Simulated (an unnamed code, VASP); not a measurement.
# Two plane-wave programs on ZrO2

```
Zr O
1.0
     4.86765    0.00000    0.00000
     0.00000    4.86765    0.00000
     0.00000    0.00000    3.25703
Zr O
2 4
Direct
  0.00000 0.00000 0.03454
  0.50000 0.50000 0.46546
  0.69424 0.30576 0.98846
  0.19424 0.19424 0.51154
  0.80576 0.80576 0.51154
  0.30576 0.69424 0.98846
```

Change from the starting cell: mode 5 (124.3 1/cm) frozen in, largest displacement +0.113 Å.

Alike in both runs: task single point; functional r2SCAN; k mesh 6 × 6 × 8; occupations gaussian, width 0.05 eV; no spin polarisation.

```csv
,VASP,unnamed code
version,VASP 6.6.1,unnamed code
potentials or method,"VASP PAW PBE potentials, release 64 (Zr_sv, O)","scalar-relativistic, plane waves, PAW"
plane-wave cutoff (eV),660,500
valence electrons in the cell,48,48
```

The unnamed code gave:

| Item | Value |
| --- | --- |
| gap on the k mesh at the Fermi level (eV) | 4.19 |
| least direct gap on the mesh (eV) | 4.21 |
| pressure (GPa) | 0.4 |
| traceless stress, the component that is largest in VASP (GPa) | 0.31 |
| rms of the force components (eV/Å) | 0.214 |

Task: What did VASP give for the same quantities?

Result: gap on the k mesh at the Fermi level (eV): 4.18; least direct gap on the mesh (eV): 4.19; pressure (GPa): 0.6; traceless stress, the component that is largest in VASP (GPa): 0.46; rms of the force components (eV/Å): 0.223.

VASP's potentials were made for PBE, not for r2SCAN. Atom by atom the forces differ by 0.012 eV/Å (rms over components).

Cost of the runs:

|  | VASP | unnamed code |
| --- | --- | --- |
| wall time | not given | 8.5 s |
| run on | 1 core | 2 threads |
| processor | virtual AMD Turin | AMD EPYC 7R32 (Zen 2) |
| launch command | `mpirun -np 1 vasp_std > vasp.out` | `dft run input.yaml --threads 2 --pin off --max-ram 5120MiB --backend cpu --events-out ev --progress --plain --runs-dir out` |

Each time is that of a single run on a shared host, so it is rough. A time includes anything else that the run computed. The unnamed code was a development build.
